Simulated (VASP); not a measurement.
# BeH2 (P6_3mc) in VASP: single point with PBE

Aim: the single point of BeH2 with PBE.

Program: VASP 6.6.1. These are calculated values, not measurements. Logs are shortened: lines on timing, memory, paths and dates and some standing lists are left out, and cuts for length are marked.

## 1. The cell of the first run

The structure is hexagonal, space group P6_3mc (No. 186). The conventional cell has a = 3.537 Å, b = 3.537 Å, c = 2.954 Å, α = 90.00°, β = 90.00°, γ = 120.00°. Within 2.0 Å of Be (site symmetry 3m) lie 2 H at 1.48 Å. Within 2.0 Å of H (site symmetry 3m) lie 2 H at 1.48 Å. H (site symmetry 3m) has 2 Be at 1.48 Å within 2.0 Å.

## 2. Single point, PBE

Contents of INCAR:

```
SYSTEM = BeH2
ALGO = Normal
EDIFF = 1E-6
ENCUT = 600
GGA = PE
GGA_COMPAT = .FALSE.
ISIF = 2
ISMEAR = 0
LASPH = .TRUE.
LCHARG = .FALSE.
LREAL = .FALSE.
LWAVE = .FALSE.
NBANDS = 13
NELM = 120
PREC = Accurate
SIGMA = 0.15
```

Contents of KPOINTS:

```
k-points
0
G
  4 4 3
  0 0 0
```

Contents of POSCAR:

```
BeH2
1.0
    3.5371086037      0.0000000000      0.0000000000
   -1.7685543019      3.0632259067      0.0000000000
    0.0000000000      0.0000000000      2.9536014783
Be H
2 4
Direct
    0.3333333333      0.6666666667      0.9335027177
    0.6666666667      0.3333333333      0.4335027177
    0.0000000000      0.0000000000      0.7036919453
    0.0000000000      0.0000000000      0.2036919453
    0.3333333333      0.6666666667      0.4334280570
    0.6666666667      0.3333333333     -0.0665719430
```

Potentials or basis: VASP PAW PBE potentials, release 64 (Be, H).

The run is started by

```sh
> cat potpaw_PBE.64/Be/POTCAR potpaw_PBE.64/H/POTCAR > POTCAR
> mpirun -np 1 vasp_std > vasp.out
```

OUTCAR:

```text
SYSTEM = BeH2
   EDIFF = 1E-6
   ENCUT = 600
   GGA = PE
   ISIF = 2
   ISMEAR = 0
   LASPH = .TRUE.
   LREAL = .FALSE.
   NELM = 120
   PREC = Accurate

 ion  position               nearest neighbor table
   1  0.333  0.667  0.934-   5 1.48   5 1.48
   2  0.667  0.333  0.434-   6 1.48   6 1.48
   3  0.000  0.000  0.704-
   4  0.000  0.000  0.204-
   5  0.333  0.667  0.433-   1 1.48   1 1.48
   6  0.667  0.333  0.933-   2 1.48   2 1.48

  LATTYP: Found a hexagonal cell.
 ALAT       =     3.5371086037
 C/A-ratio  =     0.8350327370

  Lattice vectors:

 A1 = (   3.5371086037,   0.0000000000,   0.0000000000)
 A2 = (  -1.7685543019,   3.0632259067,   0.0000000000)
 A3 = (   0.0000000000,   0.0000000000,   2.9536014783)

Analysis of symmetry for initial positions (statically):
=====================================================================
 Subroutine PRICEL returns:
 Original cell was already a primitive cell.

 Routine SETGRP: Setting up the symmetry group for a
 hexagonal supercell.

 Subroutine GETGRP returns: Found 12 space group operations
 (whereof  6 operations were pure point group operations)
 out of a pool of 24 trial point group operations.

The static configuration has the point symmetry C_3v.
 The point group associated with its full space group is C_6v.

Analysis of symmetry for dynamics (positions and initial velocities):
=====================================================================
 Subroutine PRICEL returns:
 Original cell was already a primitive cell.

 Routine SETGRP: Setting up the symmetry group for a
 hexagonal supercell.

 Subroutine GETGRP returns: Found 12 space group operations
 (whereof  6 operations were pure point group operations)
 out of a pool of 24 trial point group operations.

The dynamic configuration has the point symmetry C_3v.
 The point group associated with its full space group is C_6v.

 Subroutine INISYM returns: Found 12 space group operations
 (whereof  6 operations are pure point group operations),
 and found     1 'primitive' translations

----------------------------------------------------------------------------------------

                                     Primitive cell

  volume of cell :      32.0022

  direct lattice vectors                    reciprocal lattice vectors
     3.537108604  0.000000000  0.000000000     0.282716793  0.163226616  0.000000000
    -1.768554302  3.063225907  0.000000000     0.000000000  0.326453233  0.000000000
[... 91 lines left out ...]
   ISMEAR =     0;   SIGMA  =   0.15  broadening in eV -4-tet -1-fermi 0-gaus
   EFERMI_NEDOS =   21; number of points for ismear=-14 and -15
   IALGO  =     38    algorithm
   IMIX   =      4    mixing-type and parameters
     AMIX     =   0.40;   BMIX     =  1.00
     AMIX_MAG =   1.60;   BMIX_MAG =  1.00
  volume/ion in A,a.u.               =       5.33        35.99
  Fermi-wavevector in a.u.,A,eV,Ry     =   1.031284  1.948845 14.470438  1.063547
  Thomas-Fermi vector in A             =   2.165425
   LORBIT       =      0    0 simple, 1 ext, 2 COOP (PROOUT), +10 PAW based schemes
   GGA     = PE    functional components
   LHFCALC =     F    Hartree Fock is set to
   AEXX    =    0.0000 exact exchange contribution
   IVDW    =     0    specifies the selected vdW correction
   LEPSILON=     F    determine dielectric tensor
   LRPA    =     F    only Hartree local field effects (RPA)
 non-spin polarized calculation
 Gauss-broadening in eV      SIGMA  =   0.15
  energy-cutoff  :      600.00
  volume of cell :       32.00
 maximum number of plane-waves:      1078
   NGX = 15   NGY = 15   NGZ = 11

 number of electron       8.0000000 magnetization

 Free energy of the ion-electron system (eV)
  ---------------------------------------------------
  ext. energy  EPLUGINS =         0.00000000
  ---------------------------------------------------
  free energy    TOTEN  =       -16.49078510 eV

  energy without entropy =      -16.46838743  energy(sigma->0) =      -16.47958627

 E-fermi :   5.0561     XC(G=0): -10.1546

 val. band max:        4.8976862909   @ k =   0.5000   0.0000   0.3333
 cond. band min:       5.1206655501   @ k =   0.2500   0.2500   0.3333
 fundamental gap:      0.2229792592
 Fermi energy:         5.0561169052

 k-point     1 :       0.0000    0.0000    0.0000
  band No.  band energies     occupation
      1      -8.5719      2.00000
      2       1.7582      2.00000
      3       2.3931      2.00000
      4       5.2151      0.13385
      5       5.6339      0.00000
      6       5.6339      0.00000
      7       8.4896      0.00000
      8       8.4896      0.00000
      9      12.4892      0.00000
     10      14.4586      0.00000
     11      14.7046      0.00000
     12      20.0804      0.00000
     13      20.6136      0.00000
[... 98 lines left out ...]
  band No.  band energies     occupation
      1      -4.7639      2.00000
      2      -2.7423      2.00000
      3      -1.2996      2.00000
      4       2.5937      2.00000
      5       5.1207      0.54281
      6       5.7199      0.00000
      7       9.0655      0.00000
      8      10.6489      0.00000
      9      13.6395      0.00000
     10      14.4465      0.00000
     11      19.8845      0.00000
     12      20.2361      0.00000
     13      21.0480      0.00000

------------------------ aborting loop because EDIFF is reached ----------------------------------------

  FORCE on cell =-STRESS in cart. coord.  units (eV):
  Direction    XX          YY          ZZ          XY          YZ          ZX
  --------------------------------------------------------------------------------------
  -------------------------------------------------------------------------------------
  Total       -0.1435832     -0.1435832      0.0891072      0.0000000      0.0000000      0.0000000
  in kB       -7.1884455     -7.1884455      4.4611225      0.0000000      0.0000000      0.0000000
  external PRESSURE =      -3.3052562 kB  Pullay stress =       0.0000000 kB

 VOLUME and BASIS-vectors are now :
 -----------------------------------------------------------------------------
  energy-cutoff  :      600.00
  volume of cell :       32.00
      direct lattice vectors                 reciprocal lattice vectors
     3.537108604  0.000000000  0.000000000     0.282716793  0.163226616  0.000000000
    -1.768554302  3.063225907  0.000000000     0.000000000  0.326453233  0.000000000
     0.000000000  0.000000000  2.953601478     0.000000000  0.000000000  0.338569711

 POSITION                                       TOTAL-FORCE (eV/Angst)
 -----------------------------------------------------------------------------------
     -0.00000      2.04215      2.75720        -0.000000      0.000000      0.006473
      1.76855      1.02108      1.28039         0.000000     -0.000000      0.006473
      0.00000      0.00000      2.07843        -0.000000      0.000000     -0.005704
      0.00000      0.00000      0.60162        -0.000000      0.000000     -0.005704
     -0.00000      2.04215      1.28017         0.000000     -0.000000     -0.000769
      1.76855      1.02108      2.75697        -0.000000      0.000000     -0.000769
 -----------------------------------------------------------------------------------
    total drift:                               -0.000000      0.000000      0.000036

  FREE ENERGIE OF THE ION-ELECTRON SYSTEM (eV)
  ---------------------------------------------------
  free  energy   TOTEN  =       -16.4907850982 eV

  energy  without entropy=      -16.4683874330  energy(sigma->0) =      -16.47958627
```

OSZICAR:

```text
N       E                     dE             d eps       ncg     rms          rms(c)
DAV:   1    -0.298562076731E+01   -0.29856E+01   -0.34903E+03   208   0.564E+02
DAV:   2    -0.164240640917E+02   -0.13438E+02   -0.12807E+02   263   0.926E+01
DAV:   3    -0.168743224123E+02   -0.45026E+00   -0.44778E+00   278   0.126E+01
DAV:   4    -0.168752422300E+02   -0.91982E-03   -0.91976E-03   233   0.676E-01
DAV:   5    -0.168752439609E+02   -0.17309E-05   -0.17308E-05   278   0.288E-02    0.401E+00
DAV:   6    -0.165873075206E+02    0.28794E+00   -0.14584E-01   208   0.165E+00    0.203E+00
DAV:   7    -0.164906958241E+02    0.96612E-01   -0.17089E-01   218   0.196E+00    0.259E-01
DAV:   8    -0.164907744347E+02   -0.78611E-04   -0.34847E-03   238   0.408E-01    0.146E-01
DAV:   9    -0.164907886988E+02   -0.14264E-04   -0.20023E-04   248   0.121E-01    0.109E-02
DAV:  10    -0.164907845246E+02    0.41742E-05   -0.50196E-06   253   0.136E-02    0.445E-03
DAV:  11    -0.164907850982E+02   -0.57362E-06   -0.14008E-06   187   0.722E-03
   1 F= -.16490785E+02 E0= -.16479586E+02  d E =-.223977E-01
```

stdout:

```text
POSCAR found type information on POSCAR BeH
 POSCAR found :  2 types and       6 ions
 scaLAPACK will be used
 LDA part: xc-table for (Slater+PW92), standard interpolation
 POSCAR, INCAR and KPOINTS ok, starting setup
 FFT: planning ... GRIDC
 FFT: planning ... GRID_SOFT
 FFT: planning ... GRID
 WAVECAR not read
 entering main loop
```

Wall time 8.1 s (1 thread of Intel Xeon 8259CL, shared host); peak memory 0.14 GiB.

What came out:

```
Free energy            : -16.4908 eV
Pressure               : -0.3 GPa
Largest force          : 0.006 eV/Å
Band gap on the k mesh : zero (band 4 reaches 7.08 eV, above the bottom of band 5 at 4.90 eV)
```

Forces on the atoms (eV/Å):
```
Be   0.000  0.000  0.006
Be   0.000  0.000  0.006
H    0.000  0.000 -0.006
H    0.000  0.000 -0.006
H    0.000  0.000 -0.001
H    0.000  0.000 -0.001
```

Levels at points of the mesh, in eV from the Fermi level:
| k point | band 1 | band 2 | band 3 | band 4 | band 5 | band 6 | band 7 | band 8 | band 9 |
| --- | --- | --- | --- | --- | --- | --- | --- | --- | --- |
| (0.00, 0.00, 0.00) | -13.63 | -3.30 | -2.66 | 0.16 | 0.58 | 0.58 | 3.43 | 3.43 | 7.43 |
| (0.50, 0.00, 0.00) | -10.44 | -10.04 | -4.73 | -1.99 | 3.56 | 3.75 | 6.73 | 7.26 | 7.91 |

Caveat: the k points lie up to 0.71 Å⁻¹ apart.
